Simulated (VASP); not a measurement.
# MgCd3S4 in VASP: a series of runs

Runs on MgCd3S4. Level: PBE. Tasks: relaxation of cell and atoms, single point.

Program: VASP 6.6.1. These are calculated values, not measurements. Logs are shortened: lines on timing, memory, paths and dates and some standing lists are left out, and cuts for length are marked.

## Step 1: The cell of the first run

It takes space group P4/mmm (No. 123, tetragonal). The conventional cell has a = 4.018 Å, b = 4.018 Å, c = 11.364 Å, α = 90.00°, β = 90.00°, γ = 90.00°. Mg (site symmetry 4/mmm) has 6 S at 2.84 Å within 3.7 Å. Cd (site symmetry 4mm) has 6 S at 2.84 Å within 3.7 Å. Within 3.7 Å of Cd (site symmetry 4/mmm) lie 6 S at 2.84 Å. S (site symmetry 4mm) has 5 Cd at 2.84 Å and 1 Mg at 2.84 Å within 3.7 Å. Within 3.7 Å of S (site symmetry 4/mmm) lie 6 Cd at 2.84 Å. Within 3.7 Å of S (site symmetry 4/mmm) lie 4 Mg at 2.84 Å and 2 Cd at 2.84 Å.

## Step 2: Relaxation of cell and atoms, PBE

INCAR

```
SYSTEM = MgCd3S4
ALGO     = Normal         ! electronic algorithm
EDIFF    = 1E-7           ! SCF threshold, eV
EDIFFG   = -0.04          ! ionic threshold
ENCUT    = 600            ! plane-wave cutoff, eV
GGA      = PE             ! functional
IBRION   = 2              ! ionic algorithm
ISIF     = 3              ! what is computed and relaxed
ISMEAR   = 0              ! smearing method
LASPH    = .TRUE.         ! aspherical terms in the spheres
LCHARG   = .FALSE.        ! write CHGCAR
LREAL    = .FALSE.        ! projectors in reciprocal space
LWAVE    = .FALSE.        ! write WAVECAR
NELM     = 100            ! most SCF steps
NSW      = 90             ! ionic steps
PREC     = Accurate       ! precision mode
SIGMA    = 0.1            ! smearing width, eV
```

KPOINTS

```
k-points
0
G
  4 4 2
  0 0 0
```

POSCAR

```
MgCd3S4
1.0
    4.0176605200      0.0000000000      0.0000000000
    0.0000000000      4.0176605200      0.0000000000
    0.0000000000      0.0000000000     11.3636600100
Mg Cd S
1 3 4
Direct
    0.0000000000      0.0000000000      0.0000000000
    0.5000000000      0.5000000000      0.2500000000
    0.0000000000      0.0000000000      0.5000000000
    0.5000000000      0.5000000000      0.7500000000
    0.0000000000      0.0000000000      0.2500000000
    0.5000000000      0.5000000000      0.5000000000
    0.0000000000      0.0000000000      0.7500000000
    0.5000000000      0.5000000000      0.0000000000
```

Potentials or basis: VASP PAW PBE potentials, release 64 (Mg, Cd, S).

Command:

```sh
$ cat potpaw_PBE.64/Mg/POTCAR potpaw_PBE.64/Cd/POTCAR potpaw_PBE.64/S/POTCAR > POTCAR
$ mpirun -np 1 vasp_std > vasp.out
```

OUTCAR:

```text
SYSTEM = MgCd3S4
   EDIFF = 1E-7
   EDIFFG = -0.04
   ENCUT = 600
   GGA = PE
   IBRION = 2
   ISIF = 3
   ISMEAR = 0
   LASPH = .TRUE.
   LREAL = .FALSE.
   NELM = 100
   NSW = 90
   PREC = Accurate

 ion  position               nearest neighbor table
   1  0.000  0.000  0.000-   8 2.84   8 2.84   8 2.84   8 2.84   5 2.84   7 2.84
   2  0.500  0.500  0.250-   5 2.84   5 2.84   5 2.84   5 2.84   8 2.84   6 2.84
   3  0.000  0.000  0.500-   6 2.84   6 2.84   6 2.84   6 2.84   7 2.84   5 2.84
   4  0.500  0.500  0.750-   7 2.84   7 2.84   7 2.84   7 2.84   8 2.84   6 2.84
   5  0.000  0.000  0.250-   2 2.84   2 2.84   2 2.84   2 2.84   3 2.84   1 2.84
   6  0.500  0.500  0.500-   3 2.84   3 2.84   3 2.84   3 2.84   4 2.84   2 2.84
   7  0.000  0.000  0.750-   4 2.84   4 2.84   4 2.84   4 2.84   1 2.84   3 2.84
   8  0.500  0.500  0.000-   1 2.84   1 2.84   1 2.84   1 2.84   4 2.84   2 2.84

  LATTYP: Found a simple tetragonal cell.
 ALAT       =     4.0176605200
 C/A-ratio  =     2.8284271290

  Lattice vectors:

 A1 = (   4.0176605200,   0.0000000000,   0.0000000000)
 A2 = (   0.0000000000,   4.0176605200,   0.0000000000)
 A3 = (   0.0000000000,   0.0000000000,  11.3636600100)

Analysis of symmetry for initial positions (statically):
=====================================================================
 Subroutine PRICEL returns:
 Original cell was already a primitive cell.

 Routine SETGRP: Setting up the symmetry group for a
 simple tetragonal supercell.

 Subroutine GETGRP returns: Found 16 space group operations
 (whereof 16 operations were pure point group operations)
 out of a pool of 16 trial point group operations.

The static configuration has the point symmetry D_4h.

Analysis of symmetry for dynamics (positions and initial velocities):
=====================================================================
 Subroutine PRICEL returns:
 Original cell was already a primitive cell.

 Routine SETGRP: Setting up the symmetry group for a
 simple tetragonal supercell.

 Subroutine GETGRP returns: Found 16 space group operations
 (whereof 16 operations were pure point group operations)
 out of a pool of 16 trial point group operations.

The dynamic configuration has the point symmetry D_4h.

 Subroutine INISYM returns: Found 16 space group operations
 (whereof 16 operations are pure point group operations),
 and found     1 'primitive' translations

----------------------------------------------------------------------------------------

                                     Primitive cell

  volume of cell :     183.4276

  direct lattice vectors                    reciprocal lattice vectors
     4.017660520  0.000000000  0.000000000     0.248901069  0.000000000  0.000000000
     0.000000000  4.017660520  0.000000000     0.000000000  0.248901069  0.000000000
     0.000000000  0.000000000 11.363660010     0.000000000  0.000000000  0.087999817

  length of vectors
     4.017660520  4.017660520 11.363660010     0.248901069  0.248901069  0.087999817

  position of ions in fractional coordinates (direct lattice)
     0.000000000  0.000000000  0.000000000
     0.500000000  0.500000000  0.250000000
     0.000000000  0.000000000  0.500000000
     0.500000000  0.500000000  0.750000000
     0.000000000  0.000000000  0.250000000
     0.500000000  0.500000000  0.500000000
     0.000000000  0.000000000  0.750000000
     0.500000000  0.500000000  0.000000000

  ion indices of the primitive-cell ions
   primitive index   ion index
                 1           1
                 2           2
                 3           3
                 4           4
                 5           5
                 6           6
                 7           7
                 8           8

----------------------------------------------------------------------------------------

 KPOINTS: k-points

Automatic generation of k-mesh.
 Grid dimensions read from file:
 generate k-points for:    4    4    2

 Generating k-lattice:

  Cartesian coordinates                     Fractional coordinates (reciprocal lattice)
     0.062225267  0.000000000  0.000000000     0.250000000  0.000000000  0.000000000
     0.000000000  0.062225267  0.000000000     0.000000000  0.250000000  0.000000000
     0.000000000  0.000000000  0.043999908     0.000000000  0.000000000  0.500000000

  Length of vectors
     0.062225267  0.062225267  0.043999908

  Shift w.r.t. Gamma in fractional coordinates (k-lattice)
     0.000000000  0.000000000  0.000000000

 Subroutine IBZKPT returns following result:
 ===========================================

 Found     12 irreducible k-points:

 Following reciprocal coordinates:
            Coordinates               Weight
  0.000000  0.000000  0.000000      1.000000
  0.250000  0.000000  0.000000      4.000000
  0.500000  0.000000  0.000000      2.000000
  0.250000  0.250000  0.000000      4.000000
  0.500000  0.250000  0.000000      4.000000
  0.500000  0.500000  0.000000      1.000000
  0.000000  0.000000  0.500000      1.000000
  0.250000  0.000000  0.500000      4.000000
  0.500000  0.000000  0.500000      2.000000
  0.250000  0.250000  0.500000      4.000000
  0.500000  0.250000  0.500000      4.000000
  0.500000  0.500000  0.500000      1.000000
   k-points           NKPTS =     12   k-points in BZ     NKDIM =     12   number of bands    NBANDS=     37
   number of dos      NEDOS =    301   number of ions     NIONS =      8
   total plane-waves  NPLWV =  98304
   dimension x,y,z NGX =    32 NGY =   32 NGZ =   96
   dimension x,y,z NGXF=    64 NGYF=   64 NGZF=  192
   ions per type =               1   3   4
   NGX,Y,Z   is equivalent  to a cutoff of  13.24, 13.24, 14.04 a.u.
   NGXF,Y,Z  is equivalent  to a cutoff of  26.48, 26.48, 28.09 a.u.
 SYSTEM =  MgCd3S4
   PREC   = accura    normal or accurate (medium, high low for compatibility)
   ISTART =      0    job   : 0-new  1-cont  2-samecut
   ICHARG =      2    charge: 1-file 2-atom 10-const
   ISPIN  =      1    spin polarized calculation?
   LNONCOLLINEAR =      F non collinear calculations
   LSORBIT =      F    spin-orbit coupling
   LASPH  =      T    aspherical Exc in radial PAW
   ENCUT  =  600.0 eV  44.10 Ry    6.64 a.u.   8.02  8.02 22.70*2*pi/ulx,y,z
   NELM   =    100;   NELMIN=  2; NELMDL= -5     # of ELM steps
   EDIFF  = 0.1E-06   stopping-criterion for ELM
   LREAL  =      F    real-space projection
   EDIFFG = -.4E-01   stopping-criterion for IOM
   NSW    =     90    number of steps for IOM
   IBRION =      2    ionic relax: 0-MD 1-quasi-New 2-CG
   NFREE  =      1    steps in history (QN), initial steepest desc. (CG)
   ISIF   =      3    stress and relaxation
   ISYM   =      2    0-nonsym 1-usesym 2-fastsym
   POTIM  = 0.5000    time-step for ionic-motion
   TEBEG  =    0.0;   TEEND  =   0.0 temperature during run
   PSTRESS=    0.0 pullay stress
   NELECT =      62.0000    total number of electrons
   NUPDOWN=      -1.0000    fix difference up-down
   EMIN   =  10.00;   EMAX   =-10.00  energy-range for DOS
   EFERMI =   0.00;   METHOD = LEGACY
   ISMEAR =     0;   SIGMA  =   0.10  broadening in eV -4-tet -1-fermi 0-gaus
   EFERMI_NEDOS =   21; number of points for ismear=-14 and -15
   IALGO  =     38    algorithm
   IMIX   =      4    mixing-type and parameters
     AMIX     =   0.40;   BMIX     =  1.00
     AMIX_MAG =   1.60;   BMIX_MAG =  1.00
  volume/ion in A,a.u.               =      22.93       154.73
  Fermi-wavevector in a.u.,A,eV,Ry     =   1.140382  2.155010 17.693995  1.300472
  Thomas-Fermi vector in A             =   2.277084
   LORBIT       =      0    0 simple, 1 ext, 2 COOP (PROOUT), +10 PAW based schemes
   GGA     = PE    functional components
   LHFCALC =     F    Hartree Fock is set to
   AEXX    =    0.0000 exact exchange contribution
   IVDW    =     0    specifies the selected vdW correction
   LEPSILON=     F    determine dielectric tensor
   LRPA    =     F    only Hartree local field effects (RPA)
 conjugate gradient relaxation of ions
 non-spin polarized calculation
 Gauss-broadening in eV      SIGMA  =   0.10
  energy-cutoff  :      600.00
  volume of cell :      183.43
 maximum number of plane-waves:      6168
   NGX = 17   NGY = 17   NGZ = 45

--------------------------------------- Ionic step        1  -------------------------------------------

 number of electron      62.0000006 magnetization

 Free energy of the ion-electron system (eV)
  ---------------------------------------------------
  ext. energy  EPLUGINS =         0.00000000
  ---------------------------------------------------
  free energy    TOTEN  =       -25.36844682 eV

  energy without entropy =      -25.36605845  energy(sigma->0) =      -25.36725264

 E-fermi :   2.0605     XC(G=0):  -9.5448

 val. band max:        1.9268936988   @ k =   0.5000   0.0000   0.0000
 cond. band min:       2.1419756674   @ k =   0.5000   0.5000   0.0000
 fundamental gap:      0.2150819686
 Fermi energy:         2.0604909587

 k-point     1 :       0.0000    0.0000    0.0000
  band No.  band energies     occupation
      1     -10.0932      2.00000
      2      -9.6886      2.00000
      3      -9.6263      2.00000
      4      -9.2993      2.00000
      5      -5.6222      2.00000
      6      -5.5914      2.00000
[... 802 lines left out ...]
  energy  without entropy=      -25.9078106898  energy(sigma->0) =      -25.90855641

--------------------------------------- Ionic step        9  -------------------------------------------

 number of electron      61.9999984 magnetization

 Free energy of the ion-electron system (eV)
  ---------------------------------------------------
  ext. energy  EPLUGINS =         0.00000000
  ---------------------------------------------------
  free energy    TOTEN  =       -25.90956899 eV

  energy without entropy =      -25.90809711  energy(sigma->0) =      -25.90883305

 E-fermi :   3.2451     XC(G=0): -10.1371

 val. band max:        3.1204469287   @ k =   0.5000   0.0000   0.0000
 cond. band min:       3.3436659201   @ k =   0.5000   0.5000   0.0000
 fundamental gap:      0.2232189914
 Fermi energy:         3.2450861518

 k-point     1 :       0.0000    0.0000    0.0000
  band No.  band energies     occupation
      1      -9.7401      2.00000
      2      -9.1822      2.00000
      3      -9.1684      2.00000
      4      -8.6045      2.00000
      5      -4.8057      2.00000
      6      -4.7483      2.00000
[... 504 lines left out ...]
  FREE ENERGIE OF THE ION-ELECTRON SYSTEM (eV)
  ---------------------------------------------------
  free  energy   TOTEN  =       -25.9095689908 eV

  energy  without entropy=      -25.9080971118  energy(sigma->0) =      -25.90883305

 reached required accuracy - stopping structural energy minimisation
```

Wall time 5.3 min (1 thread of Intel Xeon 6975P-C (Granite Rapids), shared host); peak memory 0.37 GiB.

Results:

- Free energy: -25.9096 eV
- Relaxed volume: 20.17 Å³/atom
- Relaxed cell: a = 3.860 Å, b = 3.860 Å, c = 10.831 Å, α = 90.00°, β = 90.00°, γ = 90.00°
- Space group after relaxing (to 0.1 Å): P4/mmm (No. 123)
- Energy gained by relaxing: 67.6 meV/atom
- Ionic steps: 9
- Pressure after relaxing: 0.2 GPa
- Largest force after relaxing: 0.027 eV/Å
- Band gap on the k mesh: 0.22 eV (least direct gap 1.08 eV)

Forces on the atoms (eV/Å):
```
Mg   0.000  0.000  0.000
Cd   0.000  0.000 -0.027
Cd   0.000  0.000  0.000
Cd   0.000  0.000  0.027
S    0.000  0.000  0.000
S    0.000  0.000  0.000
S    0.000  0.000  0.000
S    0.000  0.000  0.000
```

The path:
```tsv
step	energy change (eV)	largest force (eV/Å)	pressure (GPa)	volume (Å³)
1	0.0000	0.2297	-6.83	183.43
2	-0.5058	0.3279	1.55	158.70
3	-0.5201	0.3126	0.07	161.78
4	-0.5200	0.3106	-0.11	162.20
5	-0.5286	0.2332	-0.11	162.14
6	-0.5395	0.0982	-0.07	161.96
7	-0.5395	0.0970	-0.08	161.97
8	-0.5409	0.0551	0.09	161.61
9	-0.5411	0.0269	0.20	161.36
```

Final structure:
```yaml
crystal:
  lattice:
    - [3.85974, 0.00000, 0.00000]
    - [0.00000, 3.85974, 0.00000]
    - [0.00000, 0.00000, 10.83148]
  atoms:
    - { symbol: Mg, position: [0.00000, 0.00000, 0.00000] }
    - { symbol: Cd, position: [0.50000, 0.50000, 0.24798] }
    - { symbol: Cd, position: [0.00000, 0.00000, 0.50000] }
    - { symbol: Cd, position: [0.50000, 0.50000, 0.75202] }
    - { symbol: S, position: [0.00000, 0.00000, 0.24367] }
    - { symbol: S, position: [0.50000, 0.50000, 0.50000] }
    - { symbol: S, position: [0.00000, 0.00000, 0.75633] }
    - { symbol: S, position: [0.50000, 0.50000, 0.00000] }
```

Caveat: semilocal functionals underestimate gaps, and a narrow one can read as zero. A k mesh can miss the band edges.

## Step 3: Single point, PBE

This run uses another cell than the first one, of 20.13 Å³/atom.

INCAR

```
SYSTEM = MgCd3S4
  PREC = Accurate
  ENCUT = 520
  EDIFF = 1E-6
  ISMEAR = 0
  SIGMA = 0.2
  LREAL = .FALSE.
  LASPH = .TRUE.
  NELM = 60
  ALGO = Normal
  ISIF = 2
  LWAVE = .FALSE.
  LCHARG = .TRUE.
  GGA = PE
  LELF = .TRUE.
  LVHAR = .TRUE.
  NBANDS = 41
```

KPOINTS

```
regular mesh
0
G
  6 6 2
  0 0 0
```

POSCAR

```
MgCd3S4
1.0
    3.8456670390      0.0001220086     -0.0000311475
    0.0001216747      3.8456864929     -0.0001031691
   -0.0001061362     -0.0002426295     10.8888851811
Mg Cd S
1 3 4
Direct
   -0.0000648935      1.0000001971     -0.0000008969
    0.5000365517      0.5000637309      0.2473502292
    0.0000101001     -0.0000233087      0.4999975991
    0.4999987241      0.5000199071      0.7526447120
    0.0000182385      0.0000088184      0.2437278609
    0.5000202718      0.4999675853      0.5000023656
    0.0000094023     -0.0000059160      0.7562772739
    0.4999716049      0.4999689857      0.0000008563
```

Potentials or basis: VASP PAW PBE potentials, release 64 (Mg, Cd, S).

Command:

```sh
$ cat potpaw_PBE.64/Mg/POTCAR potpaw_PBE.64/Cd/POTCAR potpaw_PBE.64/S/POTCAR > POTCAR
$ mpirun -np 1 vasp_std > vasp.out
```

It took 2.5 min on 1 thread of Intel Xeon 6975P-C (Granite Rapids), shared host; peak memory 0.39 GiB.

The run converged. Its results:

* Free energy: -25.9903 eV
* Pressure: 0.2 GPa
* Largest force: 0.023 eV/Å
* Band gap on the k mesh: 0.25 eV (least direct gap 1.14 eV)

Forces on the atoms (eV/Å):
```
Mg   0.000  0.000  0.000
Cd   0.000  0.000  0.003
Cd   0.000  0.000  0.000
Cd   0.000  0.000 -0.002
S    0.000  0.000 -0.023
S    0.000  0.000  0.000
S    0.000  0.000  0.023
S    0.000  0.000  0.000
```

Levels at points of the mesh, in eV from the valence-band top:
```tsv
k point	band 28	band 29	band 30	band 31	band 32	band 33	band 34	band 35
(0.00, 0.00, 0.00)	-1.40	-0.73	-0.68	-0.68	0.46	1.22	3.14	3.67
(0.50, 0.00, 0.00)	-0.18	-0.12	-0.05	0.00	3.54	3.56	4.51	4.55
(0.00, 0.50, 0.00)	-0.18	-0.12	-0.05	0.00	3.54	3.56	4.51	4.55
(0.50, 0.50, 0.00)	-2.19	-2.11	-2.11	-2.10	0.25	0.84	3.47	4.00
(0.00, 0.00, 0.50)	-1.09	-1.09	-0.77	-0.77	0.99	1.54	2.46	3.28
(0.50, 0.00, 0.50)	-0.94	-0.19	-0.10	-0.07	4.16	4.25	4.32	4.56
(0.00, 0.50, 0.50)	-0.94	-0.19	-0.10	-0.07	4.16	4.25	4.32	4.56
(0.50, 0.50, 0.50)	-2.58	-2.45	-2.32	-2.32	1.42	1.61	1.70	3.03
```

Caveat: semilocal functionals underestimate gaps, and a narrow one can read as zero.
